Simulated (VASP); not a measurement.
# OsBrCl in VASP: notebook

OsBrCl is run at these levels: PBEsol, LDA; tasks: relaxation of cell and atoms.

Program: VASP 6.6.1. These are calculated values, not measurements. Logs are shortened: lines on timing, memory, paths and dates and some standing lists are left out, and cuts for length are marked.

## Step 1: The cell of the first run

The cell holds a slab with vacuum, 3 atoms: a = 3.561 Å, b = 3.561 Å, c = 30.361 Å, α = 90.00°, β = 90.00°, γ = 120.00°.

## Step 2: Relaxation of cell and atoms, PBEsol

The input, INCAR:

```
ALGO = Normal ; DIPOL = 0.5 0.5 0.296
EDIFF = 1E-7 ; EDIFFG = -0.005
ENCUT = 500 ; GGA = PS
GGA_COMPAT = F ; IBRION = 2
IDIPOL = 3 ; ISIF = 3
ISMEAR = -1 ; LASPH = T
LATTICE_CONSTRAINTS = .TRUE. .TRUE. .FALSE. ; LCHARG = F
LDIPOL = T ; LREAL = F
LWAVE = F ; NELM = 120
NELMDL = -8 ; NELMIN = 4
NSW = 80 ; PREC = Accurate
SIGMA = 0.02
```

The input, KPOINTS:

```
k-points
0
Gamma
  12 12 1
```

The input, POSCAR:

```
OsBrCl
1.0
    3.5611439399      0.0000000000      0.0000000000
   -1.7805719700      3.0840411185      0.0000000000
    0.0000000000      0.0000000000     30.3612913624
Os Cl Br
1 1 1
Direct
    0.3333333333      0.6666666667      0.2895944245
    0.6666666667      0.3333333333      0.3507390944
    0.6666666667      0.3333333333      0.2489567184
```

Potentials or basis: VASP PAW PBE potentials, release 64 (Os, Cl, Br).

The run is started by

```bash
$ cat potpaw_PBE.64/Os/POTCAR potpaw_PBE.64/Cl/POTCAR potpaw_PBE.64/Br/POTCAR > POTCAR
$ mpirun -np 1 vasp_std > vasp.out
```

OUTCAR:

```text
EDIFF = 1E-7
   EDIFFG = -0.005
   ENCUT = 500
   GGA = PS
   IBRION = 2
   ISIF = 3
   ISMEAR = -1
   LASPH = T
   LREAL = F
   NELM = 120
   NELMDL = -8
   NELMIN = 4
   NSW = 80
   PREC = Accurate

 ion  position               nearest neighbor table
   1  0.333  0.667  0.290-   3 2.40   3 2.40   3 2.40   2 2.77   2 2.77   2 2.77
   2  0.667  0.333  0.351-   1 2.77   1 2.77   1 2.77
   3  0.667  0.333  0.249-   1 2.40   1 2.40   1 2.40

  LATTYP: Found a hexagonal cell.
 ALAT       =     3.5611439399
 C/A-ratio  =     8.5257130503

  Lattice vectors:

 A1 = (   3.5611439399,   0.0000000000,   0.0000000000)
 A2 = (  -1.7805719700,   3.0840411185,   0.0000000000)
 A3 = (   0.0000000000,   0.0000000000,  30.3612913624)

Analysis of symmetry for initial positions (statically):
=====================================================================
 Subroutine PRICEL returns:
 Original cell was already a primitive cell.

 Routine SETGRP: Setting up the symmetry group for a
 hexagonal supercell.

 Subroutine GETGRP returns: Found  6 space group operations
 (whereof  6 operations were pure point group operations)
 out of a pool of 24 trial point group operations.

The static configuration has the point symmetry C_3v.

Analysis of symmetry for dynamics (positions and initial velocities):
=====================================================================
 Subroutine PRICEL returns:
 Original cell was already a primitive cell.

 Routine SETGRP: Setting up the symmetry group for a
 hexagonal supercell.

 Subroutine GETGRP returns: Found  6 space group operations
 (whereof  6 operations were pure point group operations)
 out of a pool of 24 trial point group operations.

The dynamic configuration has the point symmetry C_3v.

 Subroutine INISYM returns: Found  6 space group operations
 (whereof  6 operations are pure point group operations),
 and found     1 'primitive' translations

----------------------------------------------------------------------------------------

                                     Primitive cell

  volume of cell :     333.4494

  direct lattice vectors                    reciprocal lattice vectors
     3.561143940  0.000000000  0.000000000     0.280808644  0.162124946  0.000000000
    -1.780571970  3.084041119  0.000000000     0.000000000  0.324249892  0.000000000
     0.000000000  0.000000000 30.361291362     0.000000000  0.000000000  0.032936675

  length of vectors
     3.561143940  3.561143940 30.361291362     0.324249892  0.324249892  0.032936675
[... 119 lines left out ...]

 number of electron      22.0000003 magnetization

 Free energy of the ion-electron system (eV)
  ---------------------------------------------------
  ext. energy  EPLUGINS =         0.00000000
  ---------------------------------------------------
  free energy    TOTEN  =       -13.70730274 eV

  energy without entropy =      -13.70729636  energy(sigma->0) =      -13.70729955

------------------------ aborting loop because EDIFF is reached ----------------------------------------

  FORCE on cell =-STRESS in cart. coord.  units (eV):
  Direction    XX          YY          ZZ          XY          YZ          ZX
  --------------------------------------------------------------------------------------
  -------------------------------------------------------------------------------------
  Total       -1.5913747     -1.5913747     -1.2076316      0.0000000      0.0000000      0.0000000
  in kB       -7.6463311     -7.6463311     -5.8024998      0.0000000      0.0000000      0.0000000
  external PRESSURE =      -7.0317207 kB  Pullay stress =       0.0000000 kB
[... 92 lines left out ...]
  FREE ENERGIE OF THE ION-ELECTRON SYSTEM (eV)
  ---------------------------------------------------
  free  energy   TOTEN  =       -13.7334016710 eV

  energy  without entropy=      -13.7333975326  energy(sigma->0) =      -13.73339960

[... ionic steps 4 to 9 ...]

--------------------------------------- Ionic step       10  -------------------------------------------

 number of electron      22.0000000 magnetization

------------------------ aborting loop because EDIFF is reached ----------------------------------------
[... 69 lines left out ...]
--------------------------------------- Ionic step       12  -------------------------------------------

 number of electron      22.0000000 magnetization

 dipolmoment           0.000000      0.000000      0.162740 electrons x Angstroem

 Free energy of the ion-electron system (eV)
  ---------------------------------------------------
  ext. energy  EPLUGINS =         0.00000000
  ---------------------------------------------------
  free energy    TOTEN  =       -13.73573849 eV

  energy without entropy =      -13.73573431  energy(sigma->0) =      -13.73573640

 E-fermi :  -2.3912     XC(G=0):  -2.3268

 val. band max:       -2.5484656222   @ k =   0.3333   0.3333   0.0000
 cond. band min:      -2.2264594699   @ k =   0.5000   0.0000   0.0000
 fundamental gap:      0.3220061524
 Fermi energy:        -2.3912189178

 k-point     1 :       0.0000    0.0000    0.0000
  band No.  band energies     occupation
      1     -21.3767      2.00000
      2     -18.3016      2.00000
      3     -10.4857      2.00000
      4      -8.9946      2.00000
      5      -8.9946      2.00000
      6      -6.3410      2.00000
      7      -5.9023      2.00000
      8      -5.9023      2.00000
      9      -3.7810      2.00000
     10      -3.4356      2.00000
     11      -3.4356      2.00000
     12      -1.7420      0.00000
     13      -1.7420      0.00000
     14      -1.2007      0.00000
[... 313 lines left out ...]
      4     -10.1894      2.00000
      5      -9.0876      2.00000
      6      -7.4508      2.00000
      7      -7.0571      2.00000
      8      -6.5443      2.00000
      9      -4.8342      2.00000
     10      -4.0021      2.00000
     11      -2.5485      1.99923
     12      -1.6755      0.00000
     13      -1.3841      0.00000
     14       1.5383      0.00000
     15       2.0231      0.00000

------------------------ aborting loop because EDIFF is reached ----------------------------------------

 vacuum level on the upper side and lower side of the slab       (xc-potential included)         1.323        -1.391

  FORCE on cell =-STRESS in cart. coord.  units (eV):
  Direction    XX          YY          ZZ          XY          YZ          ZX
  --------------------------------------------------------------------------------------
  -------------------------------------------------------------------------------------
  Total        0.0045580      0.0045580     -0.0178097     -0.0000000      0.0000000     -0.0000000
  in kB        0.0225137      0.0225137     -0.0879700     -0.0000000      0.0000000     -0.0000000
  external PRESSURE =      -0.0143142 kB  Pullay stress =       0.0000000 kB
[... 18 lines left out ...]
  FREE ENERGIE OF THE ION-ELECTRON SYSTEM (eV)
  ---------------------------------------------------
  free  energy   TOTEN  =       -13.7357384851 eV

  energy  without entropy=      -13.7357343121  energy(sigma->0) =      -13.73573640

 reached required accuracy - stopping structural energy minimisation

 vacuum level on the upper side and lower side of the slab         3.195         0.433
```

CONTCAR:

```text
OsBrCl
   1.00000000000000
     3.5122942847717451    0.0000000000007928    0.0000000000000000
    -1.7561471424345003    3.0417360761918664    0.0000000000000000
     0.0000000000000000    0.0000000000000000   30.3612913623999994
  Os              Cl              Br
     1     1     1
Direct
     0.3333333332999970    0.6666666667000030    0.2898472874805546
     0.6666666667000030    0.3333333332999970    0.3500473595463273
     0.6666666667000030    0.3333333332999970    0.2493955902731207

  0.00000000E+00  0.00000000E+00  0.00000000E+00
  0.00000000E+00  0.00000000E+00  0.00000000E+00
  0.00000000E+00  0.00000000E+00  0.00000000E+00
```

Wall time 9 min (1 thread of Intel Xeon 6975P-C (Granite Rapids), shared host); peak memory 0.54 GiB.

Results:

```yaml
Free_energy: -13.7357 eV
Relaxed_cell: a = 3.512 Å, b = 3.512 Å, c = 30.361 Å, α = 90.00°, β = 90.00°, γ = 120.00°
Space_group_after_relaxing_to_0.1_Å: P3m1 (No. 156)
Energy_gained_by_relaxing: 9.5 meV/atom
Ionic_steps: 12
Largest_force_after_relaxing: 0.005 eV/Å
Band_gap_on_the_k_mesh: 0.32 eV (least direct gap 0.81 eV)
```

Forces in eV/Å, atoms in the order of the input:
```
Os   0.000  0.000 -0.005
Cl   0.000  0.000  0.002
Br   0.000  0.000  0.003
```

The path:
```csv
step,energy change (eV),largest force (eV/Å),pressure (GPa),volume (Å³)
1,0.0000,0.4568,-0.70,333.45
2,-0.0020,0.7480,0.68,316.60
3,-0.0261,0.2768,-0.04,324.65
4,-0.0279,0.1134,-0.02,323.44
5,-0.0281,0.0593,-0.02,323.73
6,-0.0283,0.0307,-0.01,323.86
7,-0.0284,0.0110,0.01,323.99
8,-0.0284,0.0139,0.02,324.03
9,-0.0284,0.0254,-0.02,324.73
10,-0.0284,0.0082,-0.01,324.42
11,-0.0284,0.0054,0.00,324.37
12,-0.0284,0.0049,0.00,324.36
```

Final structure:
```yaml
crystal:
  lattice:
    - [3.51229, 0.00000, 0.00000]
    - [-1.75615, 3.04174, 0.00000]
    - [0.00000, 0.00000, 30.36129]
  atoms:
    - { symbol: Os, position: [0.33333, 0.66667, 0.28985] }
    - { symbol: Cl, position: [0.66667, 0.33333, 0.35005] }
    - { symbol: Br, position: [0.66667, 0.33333, 0.24940] }
```

Levels at points of the mesh, in eV from the valence-band top:
```csv
k point,band 9,band 10,band 11,band 12,band 13,band 14
"(0.00, 0.00, 0.00)",-1.23,-0.89,-0.89,0.81,0.81,1.35
"(0.50, 0.00, 0.00)",-2.36,-0.62,-0.61,0.32,1.08,2.89
```

Caveat: the relaxation moved the vacuum too, so the length across it says nothing of the material; the PAW data sets were made with another functional, which shifts forces and pressure a little; spin-orbit coupling is left out, which moves the levels of the heavy elements.

## Step 3: Relaxation of cell and atoms, LDA

The input, INCAR:

```
  PREC = Accurate
  ENCUT = 500
  EDIFF = 1E-7
  ISMEAR = -1
  SIGMA = 0.02
  LREAL = False
  LASPH = True
  NELM = 120
  ALGO = Normal
  ISIF = 3
  LWAVE = False
  LCHARG = False
  LDIPOL = True
  IDIPOL = 3
  DIPOL = 0.5 0.5 0.296
  GGA = CA
  IBRION = 2
  NSW = 80
  EDIFFG = -0.005
  GGA_COMPAT = False
  NELMIN = 4
  NELMDL = -8
  LATTICE_CONSTRAINTS = .TRUE. .TRUE. .FALSE.
```

The input, KPOINTS:

```
regular mesh
0
Gamma
  12 12 1
```

POSCAR is that of step 2.

Potentials or basis: VASP PAW LDA potentials, release 64 (Os, Cl, Br).

The run is started by

```bash
$ cat potpaw_LDA.64/Os/POTCAR potpaw_LDA.64/Cl/POTCAR potpaw_LDA.64/Br/POTCAR > POTCAR
$ mpirun -np 1 vasp_std > vasp.out
```

Wall time 9.6 min (1 thread of Intel Xeon 6975P-C (Granite Rapids), shared host); peak memory 0.43 GiB.

The run converged. Its results:

```yaml
Free_energy: -14.6880 eV
Relaxed_cell: a = 3.485 Å, b = 3.485 Å, c = 30.361 Å, α = 90.00°, β = 90.00°, γ = 120.00°
Space_group_after_relaxing_to_0.1_Å: P3m1 (No. 156)
Energy_gained_by_relaxing: 23.9 meV/atom
Ionic_steps: 16
Largest_force_after_relaxing: 0.004 eV/Å
Band_gap_on_the_k_mesh: 0.30 eV (least direct gap 0.81 eV)
```

Forces in eV/Å, atoms in the order of the input:
```
Os   0.000  0.000 -0.004
Cl   0.000  0.000  0.001
Br   0.000  0.000  0.003
```

Step by step:
```tsv
step	energy change (eV)	largest force (eV/Å)	pressure (GPa)	volume (Å³)
1	0.0000	0.7289	-1.12	333.45
2	0.0029	1.3365	1.25	306.90
3	-0.0659	0.4426	-0.07	319.79
4	-0.0659	0.4576	-0.05	319.52
5	-0.0701	0.1810	0.00	317.51
6	-0.0708	0.0805	-0.02	318.06
7	-0.0713	0.0579	-0.03	318.74
8	-0.0716	0.0440	-0.04	319.30
9	-0.0715	0.0277	-0.05	320.41
10	-0.0716	0.0349	-0.04	319.65
11	-0.0716	0.0570	0.04	319.13
12	-0.0717	0.0091	-0.01	319.43
13	-0.0717	0.0115	-0.01	319.41
14	-0.0717	0.0110	-0.01	319.42
15	-0.0717	0.0104	-0.01	319.42
16	-0.0717	0.0040	0.00	319.34
```

Final structure:
```cif
data_structure
_symmetry_space_group_name_H-M 'P 1'
_symmetry_Int_Tables_number 1
_cell_length_a 3.4850
_cell_length_b 3.4850
_cell_length_c 30.3613
_cell_angle_alpha 90.000
_cell_angle_beta 90.000
_cell_angle_gamma 120.000
_cell_volume 319.34
loop_
_atom_site_label
_atom_site_type_symbol
_atom_site_fract_x
_atom_site_fract_y
_atom_site_fract_z
_atom_site_occupancy
Os1 Os 0.33333 0.66667 0.28998 1
Cl1 Cl 0.66667 0.33333 0.34967 1
Br1 Br 0.66667 0.33333 0.24964 1
```

Levels at points of the mesh, in eV from the valence-band top:
| k point | band 9 | band 10 | band 11 | band 12 | band 13 | band 14 |
| --- | --- | --- | --- | --- | --- | --- |
| (0.00, 0.00, 0.00) | -1.29 | -0.90 | -0.90 | 0.78 | 0.78 | 1.33 |
| (0.50, 0.00, 0.00) | -2.44 | -0.64 | -0.63 | 0.30 | 1.08 | 2.85 |

Caveat: the relaxation moved the vacuum too, so the length across it says nothing of the material; spin-orbit coupling is left out, which moves the levels of the heavy elements.
